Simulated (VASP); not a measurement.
## BaTe: single point with PBE

The system is BaTe.

```
Ba Te
1.0
     0.00000    3.53239    3.36389
     3.53239    0.00000    3.36389
     3.53239    3.53239    0.00000
Ba Te
1 1
Direct
  0.00000 0.00000 0.00000
  0.50000 0.50000 0.50000
```

This cell differs from its parent crystal: uniaxial z strain -4.8%.

```
Program             : VASP 6.6.1
Task                : single point
Functional          : PBE
Potentials or basis : VASP PAW PBE potentials, release 64 (Ba_sv, Te)
Cutoff              : 520 eV
k mesh              : 6 × 6 × 6
Occupations         : fermi-dirac, width 0.02 eV
Spin                : no spin polarisation
```

```
Pressure               : 2.2 GPa
Band gap on the k mesh : 1.36 eV (least direct gap 1.74 eV)
```

Stress tensor (GPa, compression positive):
```
0.77 0.00 0.00
0.00 0.77 0.00
0.00 0.00 4.92
```

Levels at points of the mesh, in eV from the valence-band top:
| k point | band 6 | band 7 | band 8 | band 9 | band 10 | band 11 |
| --- | --- | --- | --- | --- | --- | --- |
| (0.00, 0.00, 0.00) | -0.15 | -0.15 | 0.00 | 2.70 | 2.70 | 2.75 |
| (0.50, 0.00, 0.00) | -2.41 | -1.30 | -1.28 | 4.10 | 4.67 | 4.81 |
| (0.50, 0.50, 0.00) | -1.08 | -0.58 | -0.58 | 1.36 | 4.43 | 4.62 |
| (0.50, 0.00, 0.50) | -1.32 | -0.50 | -0.38 | 1.37 | 4.20 | 4.80 |

It took 27 s on 1 thread of AMD EPYC 9R14 (Zen 4), with other jobs on the host, peak memory 0.2 GiB.

Caveat: the cell differs from its parent crystal (uniaxial z strain -4.8%); spin-orbit coupling is left out, which moves the levels of the heavy elements. A k mesh can miss the band edges.
